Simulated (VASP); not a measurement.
# TiAl2 (Cmmm) in VASP: single point with PBE

Aim: the single point of TiAl2 with PBE.

Program: VASP 6.6.1. These are calculated values, not measurements. Logs are shortened: lines on timing, memory, paths and dates and some standing lists are left out, and cuts for length are marked.

### Step 1. The cell of the first run

Symmetry: Cmmm, No. 65, orthorhombic system. Conventional cell: a = 3.933 Å, b = 12.152 Å, c = 4.008 Å, α = 90.00°, β = 90.00°, γ = 90.00°. Within 3.6 Å of Ti (site symmetry m2m) lie 10 Al at 2.73 to 2.89 Å and 2 Ti at 3.02 Å. Within 3.6 Å of Al (site symmetry mmm) lie 4 Ti at 2.73 Å and 8 Al at 2.81 to 2.90 Å. Within 3.6 Å of Al (site symmetry mmm) lie 4 Ti at 2.76 Å and 8 Al at 2.81 to 2.88 Å. Within 3.6 Å of Al (site symmetry m2m) lie 6 Al at 2.72 to 2.90 Å and 6 Ti at 2.82 to 2.89 Å.

### Step 2. Single point, PBE

Contents of INCAR:

```
SYSTEM = TiAl2
PREC = Accurate
ENCUT = 520
EDIFF = 1E-6
ISMEAR = 0
SIGMA = 0.1
LREAL = .FALSE.
LASPH = .TRUE.
NELM = 100
ALGO = Fast
ISIF = 2
LWAVE = .FALSE.
LCHARG = .FALSE.
GGA = PE
NBANDS = 27
```

Contents of KPOINTS:

```
regular mesh
0
G
  10 10 10
  0 0 0
```

Contents of POSCAR:

```
TiAl2
1.0
    1.9666348960     -6.0758657066      0.0000000000
    1.9666348960      6.0758657066      0.0000000000
    0.0000000000      0.0000000000      4.0079236036
Ti Al
2 4
Direct
    0.8440356124      0.1559643876      0.0000000000
    0.1559643876      0.8440356124      0.0000000000
    0.5000000000      0.5000000000      0.0000000000
    0.0000000000      0.0000000000      0.5000000000
    0.6729022965      0.3270977035      0.5000000000
    0.3270977035      0.6729022965      0.5000000000
```

Potentials or basis: VASP PAW PBE potentials, release 64 (Ti_sv, Al).

Command:

```console
$ cat potpaw_PBE.64/Ti_sv/POTCAR potpaw_PBE.64/Al/POTCAR > POTCAR
$ mpirun -np 1 vasp_std > vasp.out
```

OUTCAR:

```text
SYSTEM = TiAl2
   PREC = Accurate
   ENCUT = 520
   EDIFF = 1E-6
   ISMEAR = 0
   LREAL = .FALSE.
   LASPH = .TRUE.
   NELM = 100
   ISIF = 2
   GGA = PE

 ion  position               nearest neighbor table
   1  0.844  0.156  0.000-   3 2.73   3 2.73   4 2.76   4 2.76   6 2.82   6 2.82   6 2.82   6 2.82
                             5 2.89   5 2.89
   2  0.156  0.844  0.000-   3 2.73   3 2.73   4 2.76   4 2.76   5 2.82   5 2.82   5 2.82   5 2.82
                             6 2.89   6 2.89
   3  0.500  0.500  0.000-   2 2.73   1 2.73   2 2.73   1 2.73   4 2.81   4 2.81   4 2.81   4 2.81
                             6 2.90   5 2.90   5 2.90   6 2.90
   4  0.000  0.000  0.500-   1 2.76   2 2.76   1 2.76   2 2.76   3 2.81   3 2.81   3 2.81   3 2.81
                             5 2.88   6 2.88   5 2.88   6 2.88
   5  0.673  0.327  0.500-   6 2.72   6 2.72   2 2.82   2 2.82   2 2.82   2 2.82   4 2.88   4 2.88
                             1 2.89   1 2.89   3 2.90   3 2.90
   6  0.327  0.673  0.500-   5 2.72   5 2.72   1 2.82   1 2.82   1 2.82   1 2.82   4 2.88   4 2.88
                             2 2.89   2 2.89   3 2.90   3 2.90

  LATTYP: Found a base centered orthorhombic cell.
 ALAT       =     3.9332697920
 B/A-ratio  =     3.0894731498
 C/A-ratio  =     1.0189800892

  Lattice vectors:

 A1 = (   1.9666348960,  -6.0758657066,   0.0000000000)
 A2 = (   1.9666348960,   6.0758657066,   0.0000000000)
 A3 = (   0.0000000000,   0.0000000000,   4.0079236036)

Analysis of symmetry for initial positions (statically):
=====================================================================
 Subroutine PRICEL returns:
 Original cell was already a primitive cell.

 Routine SETGRP: Setting up the symmetry group for a
 base centered orthorhombic supercell.

 Subroutine GETGRP returns: Found  8 space group operations
 (whereof  8 operations were pure point group operations)
 out of a pool of  8 trial point group operations.

The static configuration has the point symmetry D_2h.

Analysis of symmetry for dynamics (positions and initial velocities):
=====================================================================
 Subroutine PRICEL returns:
 Original cell was already a primitive cell.

 Routine SETGRP: Setting up the symmetry group for a
 base centered orthorhombic supercell.

 Subroutine GETGRP returns: Found  8 space group operations
 (whereof  8 operations were pure point group operations)
 out of a pool of  8 trial point group operations.

The dynamic configuration has the point symmetry D_2h.

[... 109 lines left out ...]
   NSW    =      0    number of steps for IOM
   IBRION =     -1    ionic relax: 0-MD 1-quasi-New 2-CG
   NFREE  =      0    steps in history (QN), initial steepest desc. (CG)
   ISIF   =      2    stress and relaxation
   ISYM   =      2    0-nonsym 1-usesym 2-fastsym
   POTIM  = 0.5000    time-step for ionic-motion
   TEBEG  =    0.0;   TEEND  =   0.0 temperature during run
   PSTRESS=    0.0 pullay stress
   NELECT =      36.0000    total number of electrons
   NUPDOWN=      -1.0000    fix difference up-down
   EMIN   =  10.00;   EMAX   =-10.00  energy-range for DOS
   EFERMI =   0.00;   METHOD = LEGACY
   ISMEAR =     0;   SIGMA  =   0.10  broadening in eV -4-tet -1-fermi 0-gaus
   EFERMI_NEDOS =   21; number of points for ismear=-14 and -15
   IALGO  =     68    algorithm
   IMIX   =      4    mixing-type and parameters
     AMIX     =   0.40;   BMIX     =  1.00
     AMIX_MAG =   1.60;   BMIX_MAG =  1.00
  volume/ion in A,a.u.               =      15.96       107.73
  Fermi-wavevector in a.u.,A,eV,Ry     =   1.181450  2.232616 18.991329  1.395823
  Thomas-Fermi vector in A             =   2.317723
   LORBIT       =      0    0 simple, 1 ext, 2 COOP (PROOUT), +10 PAW based schemes
   GGA     = PE    functional components
   LHFCALC =     F    Hartree Fock is set to
   AEXX    =    0.0000 exact exchange contribution
   IVDW    =     0    specifies the selected vdW correction
   LEPSILON=     F    determine dielectric tensor
   LRPA    =     F    only Hartree local field effects (RPA)
 non-spin polarized calculation
 RMM-DIIS sequential band-by-band and
 Gauss-broadening in eV      SIGMA  =   0.10
  energy-cutoff  :      520.00
  volume of cell :       95.78
 maximum number of plane-waves:      2614
   NGX = 23   NGY = 23   NGZ = 15

 number of electron      35.9999998 magnetization

 Free energy of the ion-electron system (eV)
  ---------------------------------------------------
  ext. energy  EPLUGINS =         0.00000000
  ---------------------------------------------------
  free energy    TOTEN  =       -33.22536368 eV

  energy without entropy =      -33.21201375  energy(sigma->0) =      -33.21868872

 E-fermi :   8.4721     XC(G=0): -10.8388

 val. band max:        8.4713659812   @ k =  -0.2000   0.2000   0.3000
 cond. band min:       8.4736724551   @ k =   0.0000   0.0000   0.2000
 fundamental gap:      0.0023064739
 Fermi energy:         8.4720650473

 k-point     1 :       0.0000    0.0000    0.0000
  band No.  band energies     occupation
      1     -48.2604      2.00000
      2     -48.2336      2.00000
      3     -24.6132      2.00000
      4     -24.5829      2.00000
      5     -24.5664      2.00000
      6     -24.5510      2.00000
[... 709 lines left out ...]
     26      11.6087      0.00000
     27      11.8210      0.00000

 [... further k-points ...]

------------------------ aborting loop because EDIFF is reached ----------------------------------------

  FORCE on cell =-STRESS in cart. coord.  units (eV):
  Direction    XX          YY          ZZ          XY          YZ          ZX
  --------------------------------------------------------------------------------------
  -------------------------------------------------------------------------------------
  Total       -0.0184186     -0.0092143     -0.0033403      0.0000000      0.0000000      0.0000000
  in kB       -0.3080966     -0.1541313     -0.0558740      0.0000000      0.0000000      0.0000000
  external PRESSURE =      -0.1727006 kB  Pullay stress =       0.0000000 kB

 VOLUME and BASIS-vectors are now :
 -----------------------------------------------------------------------------
  energy-cutoff  :      520.00
  volume of cell :       95.78
      direct lattice vectors                 reciprocal lattice vectors
     1.966634896 -6.075865707  0.000000000     0.254241395 -0.082292800  0.000000000
     1.966634896  6.075865707  0.000000000     0.254241395  0.082292800  0.000000000
     0.000000000  0.000000000  4.007923604     0.000000000  0.000000000  0.249505754

 POSITION                                       TOTAL-FORCE (eV/Angst)
 -----------------------------------------------------------------------------------
      1.96663     -4.18063      0.00000         0.000000      0.011679     -0.000000
      1.96663      4.18063      0.00000         0.000000     -0.011679      0.000000
      1.96663      0.00000      0.00000         0.000000      0.000000     -0.000000
      0.00000      0.00000      2.00396         0.000000      0.000000     -0.000000
      1.96663     -2.10106      2.00396         0.000000     -0.002538     -0.000000
      1.96663      2.10106      2.00396         0.000000      0.002538     -0.000000
 -----------------------------------------------------------------------------------
    total drift:                                0.000000     -0.000000     -0.000000

  FREE ENERGIE OF THE ION-ELECTRON SYSTEM (eV)
  ---------------------------------------------------
  free  energy   TOTEN  =       -33.2253636842 eV

  energy  without entropy=      -33.2120137490  energy(sigma->0) =      -33.21868872
```

stdout:

```text
POSCAR found type information on POSCAR TiAl
 POSCAR found :  2 types and       6 ions
 scaLAPACK will be used
 LDA part: xc-table for (Slater+PW92), standard interpolation
 POSCAR, INCAR and KPOINTS ok, starting setup
 FFT: planning ... GRIDC
 FFT: planning ... GRID_SOFT
 FFT: planning ... GRID
 WAVECAR not read
 entering main loop
WARNING in EDDRMM: call to ZHEGV failed, returncode =   8  4     24
WARNING in EDDRMM: call to ZHEGV failed, returncode =   8  4     19
WARNING in EDDRMM: call to ZHEGV failed, returncode =   6  3     17
WARNING in EDDRMM: call to ZHEGV failed, returncode =   8  4     22
WARNING in EDDRMM: call to ZHEGV failed, returncode =   8  4      5
WARNING in EDDRMM: call to ZHEGV failed, returncode =   6  3     12
WARNING in EDDRMM: call to ZHEGV failed, returncode =   6  3     25
```

It took 10 min on 1 thread of Intel Xeon 6975P-C (Granite Rapids), shared host; peak memory 0.54 GiB.

What came out:

- Free energy: -33.2254 eV
- Pressure: 0.0 GPa
- Largest force: 0.012 eV/Å
- Band gap on the k mesh: zero (bands 18 and 19 overlap by 1.49 eV)

Forces in eV/Å, atoms in the order of the input:
```
Ti   0.000  0.012  0.000
Ti   0.000 -0.012  0.000
Al   0.000  0.000  0.000
Al   0.000  0.000  0.000
Al   0.000 -0.003  0.000
Al   0.000  0.003  0.000
```

Levels at points of the mesh, in eV from the Fermi level:
```
           k point  band 16  band 17  band 18  band 19  band 20  band 21
(0.00, 0.00, 0.00)    -0.72    -0.54    -0.47     0.37     0.56     0.83
(0.50, 0.00, 0.00)    -1.25    -0.96    -0.29     0.81     1.15     1.29
(0.50, 0.50, 0.00)    -1.25    -0.70    -0.54     0.24     1.15     1.19
(0.00, 0.00, 0.50)    -0.82    -0.22     0.08     0.54     1.02     1.11
(0.50, 0.00, 0.50)    -1.75    -1.48    -1.12    -0.56     1.23     1.28
(0.50, 0.50, 0.50)    -0.83     0.07     0.76     0.93     1.32     1.44
```
